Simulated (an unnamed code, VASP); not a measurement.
HC12 in VASP and in the unnamed code

File INCAR:

```
SYSTEM = HC12
ALGO = Normal
DIPOL = 0.5 0.5 0.300
EDIFF = 1E-6
ENCUT = 520
GGA = PE
IDIPOL = 3
ISIF = 2
ISMEAR = 0
ISPIN = 2
IVDW = 12
LASPH = .True.
LCHARG = .True.
LDIPOL = .True.
LELF = .True.
LORBIT = 11
LREAL = .False.
LVACPOTAV = .True.
LVHAR = .True.
LWAVE = .False.
MAGMOM = 0 0 0 0 0 0 0 0 0 0 0 0 1
NBANDS = 40
NELM = 150
PREC = Accurate
SIGMA = 0.05
```

The input KPOINTS:

```
k-points
0
Gamma
  6 7 1
  0 0 0
```

The input POSCAR:

```
HC12
1.0
    4.9311586502      0.0000000000      0.0000000000
    0.0000000000      4.0098697767      0.0000000000
    0.0000000000      0.0000000000     21.6014232414
C H
12 1
Direct
    0.2500000000      0.3776970832      0.1851729840
    0.7500000000      0.3776970832      0.1851729840
    0.0000000000      0.4720802753      0.2130426460
    0.5000000000      0.4720802753      0.2130426460
    0.0000000000      0.6609562027      0.2688143161
    0.5000000000      0.6609562027      0.2688143161
    0.2500000000      0.7503681903      0.2962457608
    0.7500000000      0.7503681903      0.2962457608
    0.2500000000      0.9412921293      0.3552728042
    0.7500000000      0.9412921293      0.3552728042
    0.0000000000      0.0234303656      0.3796705036
    0.5000000000      0.0234303656      0.3796705036
    0.0000000000      0.5234303656      0.5092915924
```

Input for the unnamed code:

```yaml
crystal:
  lattice:
    - [4.9311586502, 0.0, 0.0]
    - [0.0, 4.0098697767, 0.0]
    - [0.0, 0.0, 21.6014232414]
  atoms:
    - { symbol: C, position: [0.25, 0.3776970832, 0.185172984] }
    - { symbol: C, position: [0.75, 0.3776970832, 0.185172984] }
    - { symbol: C, position: [0.0, 0.4720802753, 0.213042646] }
    - { symbol: C, position: [0.5, 0.4720802753, 0.213042646] }
    - { symbol: C, position: [0.0, 0.6609562027, 0.2688143161] }
    - { symbol: C, position: [0.5, 0.6609562027, 0.2688143161] }
    - { symbol: C, position: [0.25, 0.7503681903, 0.2962457608] }
    - { symbol: C, position: [0.75, 0.7503681903, 0.2962457608] }
    - { symbol: C, position: [0.25, 0.9412921293, 0.3552728042] }
    - { symbol: C, position: [0.75, 0.9412921293, 0.3552728042] }
    - { symbol: C, position: [0.0, 0.0234303656, 0.3796705036] }
    - { symbol: C, position: [0.5, 0.0234303656, 0.3796705036] }
    - { symbol: H, position: [0.0, 0.5234303656, 0.5092915924], spin: 1.0 }
basis:
  ecutwfc: 420
kpoints:
  mp_grid: { grid: [6, 7, 1] }
hamiltonian:
  xc: pbe
  pseudopotentials: { kind: paw, paw: { folder: soft_1 } }
  dispersion: d3bj
scf:
  occupations: { method: gaussian, width: 0.05 }
output:
  forces: true
  eigenvalues: true
  populations: true
magnetization:
  spin_polarized: true
efield:
  axis: 3
  dipole_correction: true
  ramp_width: 0.04
```

Alike in both runs: task single point; functional PBE; dispersion D3(BJ); k mesh 6 × 7 × 1; occupations gaussian, width 0.05 eV; collinear spin.

```csv
,VASP,unnamed code
version,VASP 6.6.1,unnamed code
potentials or method,"VASP PAW PBE potentials, release 64 (C, H)","scalar-relativistic, plane waves, PAW"
plane-wave cutoff (eV),520,420
valence electrons in the cell,49,49
```

```tsv
	VASP	unnamed code	unnamed code less VASP
rms of the force components (eV/Å)	0.946	1.065	+0.1183
net moment per atom (μB)	0.01	0.08	+0.070
size of the moment on the site where the two differ most (μB)	0.38	0.90	+0.525
work function, face that differs most (eV)	6.56	4.97	-1.590
```

Site moments also hang on the region over which each program counts them. Atom by atom the forces differ by 0.317 eV/Å (rms over components).

Time and hardware:

|  | VASP | unnamed code |
| --- | --- | --- |
| wall time | not given | 40 s |
| run on | 1 core | 2 threads |
| processor | virtual AMD Turin | Arm Neoverse V2 |
| launch command | `mpirun -np 1 vasp_std > vasp.out` | `dft run input.yaml --threads 2 --pin off --max-ram 6144MiB --backend cpu --events-out ev --progress --plain --runs-dir out` |

Each time is that of a single run on a host shared with other jobs, which can slow it. A time includes anything else that the run computed. The unnamed code was a development build. These times show the scale of the cost.
